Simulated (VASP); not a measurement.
# Co (P-3m1) in VASP: settings compared, part 2 of 2

VASP 6.6.1. The steps go on from the part before.

## (4) Single point, PBEsol, collinear spin, ferromagnetic start

Contents of INCAR:

```
  PREC = Accurate
  ENCUT = 690
  EDIFF = 1E-6
  ISMEAR = -1
  SIGMA = 0.05
  LREAL = False
  LASPH = True
  NELM = 200
  ALGO = Normal
  ISIF = 2
  LWAVE = False
  LCHARG = True
  ISPIN = 2
  MAGMOM = 3.5 3.5
  LORBIT = 11
  LMAXMIX = 4
  GGA = PS
  LELF = True
  LVHAR = True
  NBANDS = 28
  GGA_COMPAT = False
```

Contents of KPOINTS:

```
regular mesh
0
Gamma
  12 12 7
```

Contents of POSCAR:

```
Co
1.0
    2.4873648738      0.0000000000      0.0000000000
   -1.2436824369      2.1541211692      0.0000000000
    0.0000000000      0.0000000000      4.0632895034
Co
2
Direct
    0.3333333333      0.6666666667      0.7401390000
    0.6666666667      0.3333333333      0.2598610000
```

Potentials or basis: VASP PAW PBE potentials, release 64 (Co_sv).

The run is started by

```sh
$ cat potpaw_PBE.64/Co_sv/POTCAR > POTCAR
$ mpirun -np 1 vasp_std > vasp.out
```

OUTCAR:

```text
PREC = Accurate
   ENCUT = 690
   EDIFF = 1E-6
   ISMEAR = -1
   LREAL = False
   LASPH = True
   NELM = 200
   ISIF = 2
   ISPIN = 2
   LORBIT = 11
   GGA = PS

 ion  position               nearest neighbor table
   1  0.333  0.667  0.740-   2 2.42   2 2.42   2 2.42
   2  0.667  0.333  0.260-   1 2.42   1 2.42   1 2.42

  LATTYP: Found a hexagonal cell.
 ALAT       =     2.4873648738
 C/A-ratio  =     1.6335719565

  Lattice vectors:

 A1 = (   2.4873648738,   0.0000000000,   0.0000000000)
 A2 = (  -1.2436824369,   2.1541211692,   0.0000000000)
 A3 = (   0.0000000000,   0.0000000000,   4.0632895034)

Analysis of symmetry for initial positions (statically):
=====================================================================
 Subroutine PRICEL returns:
 Original cell was already a primitive cell.

 Routine SETGRP: Setting up the symmetry group for a
 hexagonal supercell.

[... 940 lines left out ...]
      2     -81.8816      1.00000
      3     -45.5386      1.00000
      4     -45.2312      1.00000
      5     -45.2312      1.00000
      6     -45.1818      1.00000
[... 733 lines left out ...]
     27      38.2342      0.00000
     28      39.2712      0.00000

 [... further k-points ...]

------------------------ aborting loop because EDIFF is reached ----------------------------------------

  FORCE on cell =-STRESS in cart. coord.  units (eV):
  Direction    XX          YY          ZZ          XY          YZ          ZX
  --------------------------------------------------------------------------------------
  -------------------------------------------------------------------------------------
  Total       -1.2991187     -1.2991187     -1.6885811      0.0000000     -0.0000000      0.0000000
  in kB      -95.6031083    -95.6031083   -124.2639412      0.0000000     -0.0000000      0.0000000
  external PRESSURE =    -105.1567192 kB  Pullay stress =       0.0000000 kB

 VOLUME and BASIS-vectors are now :
 -----------------------------------------------------------------------------
  energy-cutoff  :      690.00
  volume of cell :       21.77
      direct lattice vectors                 reciprocal lattice vectors
     2.487364874  0.000000000  0.000000000     0.402031889  0.232113220  0.000000000
    -1.243682437  2.154121169  0.000000000     0.000000000  0.464226439  0.000000000
     0.000000000  0.000000000  4.063289503     0.000000000  0.000000000  0.246106018

 POSITION                                       TOTAL-FORCE (eV/Angst)
 -----------------------------------------------------------------------------------
     -0.00000      1.43608      3.00740        -0.000000     -0.000000      0.438868
      1.24368      0.71804      1.05589         0.000000      0.000000     -0.438868
 -----------------------------------------------------------------------------------
    total drift:                                0.000000     -0.000000      0.000000

  FREE ENERGIE OF THE ION-ELECTRON SYSTEM (eV)
  ---------------------------------------------------
  free  energy   TOTEN  =       -15.5815137126 eV

  energy  without entropy=      -15.5663786462  energy(sigma->0) =      -15.57394618

 total charge

# of ion       s       p       d       tot
------------------------------------------
    1        2.247   6.120   6.685  15.053
    2        2.247   6.120   6.685  15.053
--------------------------------------------------
tot          4.495  12.241  13.370  30.106

 magnetization (x)

# of ion       s       p       d       tot
------------------------------------------
    1       -0.004  -0.014   1.709   1.691
    2       -0.004  -0.014   1.709   1.691
--------------------------------------------------
tot         -0.009  -0.027   3.418   3.382
```

OSZICAR:

```text
N       E                     dE             d eps       ncg     rms          rms(c)
DAV:   1     0.655093098624E+03    0.65509E+03   -0.22830E+04 16612   0.432E+03
DAV:   2     0.336844859843E+02   -0.62141E+03   -0.59344E+03 18684   0.981E+02
DAV:   3    -0.165742032299E+02   -0.50259E+02   -0.49141E+02 18756   0.277E+02
DAV:   4    -0.173263787011E+02   -0.75218E+00   -0.75150E+00 18432   0.315E+01
DAV:   5    -0.173603878979E+02   -0.34009E-01   -0.34009E-01 17088   0.688E+00    0.237E+01
DAV:   6    -0.162493246888E+02    0.11111E+01   -0.13426E+01 15728   0.105E+02    0.163E+01
DAV:   7    -0.155947691949E+02    0.65456E+00   -0.27161E+00 15340   0.458E+01    0.533E+00
DAV:   8    -0.155906059948E+02    0.41632E-02   -0.62047E-02 18952   0.307E+00    0.137E+00
DAV:   9    -0.155830518414E+02    0.75542E-02   -0.51319E-03 20232   0.117E+00    0.512E-01
DAV:  10    -0.155814746084E+02    0.15772E-02   -0.27998E-03 17560   0.157E+00    0.934E-02
DAV:  11    -0.155815044305E+02   -0.29822E-04   -0.97845E-05 20112   0.186E-01    0.483E-02
DAV:  12    -0.155815121935E+02   -0.77630E-05   -0.96343E-06 15496   0.501E-02    0.292E-02
DAV:  13    -0.155815138684E+02   -0.16750E-05   -0.18406E-06 11972   0.281E-02    0.712E-03
DAV:  14    -0.155815137126E+02    0.15581E-06   -0.37864E-07  7408   0.160E-02
   1 F= -.15581514E+02 E0= -.15573946E+02  d E =-.151351E-01  mag=     3.2597
```

stdout:

```text
POSCAR found type information on POSCAR Co
 POSCAR found :  1 types and       2 ions
 scaLAPACK will be used
 -----------------------------------------------------------------------------
|                                                                             |
|                                                                             |
|     You enforced a specific xc type in the INCAR file but a different       |
|     I HOPE YOU KNOW WHAT YOU ARE DOING!                                     |
|                                                                             |
 -----------------------------------------------------------------------------

 LDA part: xc-table for (Slater+PW92), standard interpolation
 POSCAR, INCAR and KPOINTS ok, starting setup
 FFT: planning ... GRIDC
 FFT: planning ... GRID_SOFT
 FFT: planning ... GRID
 WAVECAR not read
 entering main loop
```

Wall time 4.4 min (1 thread of AMD EPYC 7R13 (Zen 3), shared host); peak memory 0.23 GiB.

Results:

```
Free energy                                           : -15.5815 eV
Pressure                                              : -10.5 GPa
Largest force                                         : 0.439 eV/Å
Net moment                                            : 3.26 μB per cell
Site moments                                          : Co +1.69 μB
Valence electrons inside the program's atomic spheres : Co 15.05
```

Forces in eV/Å, atoms in the order of the input:
```
Co   0.000  0.000  0.439
Co   0.000  0.000 -0.439
```

Caveat: the cell stands under tension; the PAW data sets were made with another functional, which shifts forces and pressure a little.

## (5) Summary

| task | level | potentials or basis | cell | cutoff (eV) | gap on the mesh (eV) | pressure (GPa) | moment (μB) | relaxed volume (Å³/atom) |
| --- | --- | --- | --- | --- | --- | --- | --- | --- |
| relaxation of cell and atoms | PBEsol+D4 | VASP PAW PBE potentials, release 64 (Co) | relaxed | 600 | none | 0.0 | 3.06 | 10.16 |
| relaxation of cell and atoms | RPBE+D4 | VASP PAW PBE potentials, release 64 (Co) | relaxed | 600 | none | 0.0 | 3.20 | 10.52 |
| single point | PBEsol | VASP PAW PBE potentials, release 64 (Co_sv) | as given | 690 | none | -10.5 | 3.26 | - |

Alike in all rows: spin collinear, ferromagnetic start; k mesh 12 × 12 × 7; smearing fermi-dirac 0.05 eV.

Caveats: the PAW data sets were made with another functional, which shifts forces and pressure a little; the cell stands under tension (at least some runs).

Absolute energies hang on the potentials; compare differences alone.
